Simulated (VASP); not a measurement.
Here is a VASP 6.6.1 calculation.

POSCAR

```
CsI
1.0
    0.0000000000      3.8932108127      3.8932108127
    3.8932108127      0.0000000000      3.8932108127
    3.8932108127      3.8932108127      0.0000000000
Cs I
1 1
Direct
    0.0000000000      0.0000000000      0.0000000000
    0.5000000000      0.5000000000      0.5000000000
```

Contents of INCAR.step1:

```
PREC = Accurate ; ENCUT = 520
ISMEAR = -1 ; SIGMA = 0.02
LREAL = F ; LASPH = T
NELM = 100 ; NBANDS = 15
GGA = PE ; ALGO = Normal
EDIFF = 1E-4 ; LWAVE = T
LCHARG = F
```

Contents of INCAR.step2:

```
PREC = Accurate ; ENCUT = 520
EDIFF = 1E-6 ; ISMEAR = -1
SIGMA = 0.02 ; LREAL = F
LASPH = T ; NELM = 100
ALGO = Normal ; ISIF = 2
LWAVE = F ; LCHARG = T
METAGGA = R2SCAN ; LMIXTAU = T
LELF = T ; LVHAR = T
NBANDS = 15 ; ISTART = 1
```

KPOINTS

```
Automatic mesh
0
Gamma
  6 6 6
```

Potentials or basis: VASP PAW PBE potentials, release 64 (Cs_sv, I).

Run with:

```bash
$ cat potpaw_PBE.64/Cs_sv/POTCAR potpaw_PBE.64/I/POTCAR > POTCAR
$ cp INCAR.step1 INCAR
$ mpirun -np 1 vasp_std > vasp.out
$ cp INCAR.step2 INCAR
$ mpirun -np 1 vasp_std > vasp.out
```

(1) What does it give for the pressure?

(2) Predict the band gap on the k mesh.

## Answers

(1) 0.0 GPa.

(2) 4.46 eV, direct.

Caveat: the PAW data sets were made with another functional, which shifts forces and pressure a little; spin-orbit coupling is left out, which moves the levels of the heavy elements.

Run time: the r2SCAN single point behind this (2 atoms in its input) needed 2.1 min of wall time on one MPI rank of AMD EPYC 7R43 (Zen 3). The host was shared with other jobs, which can slow a run.
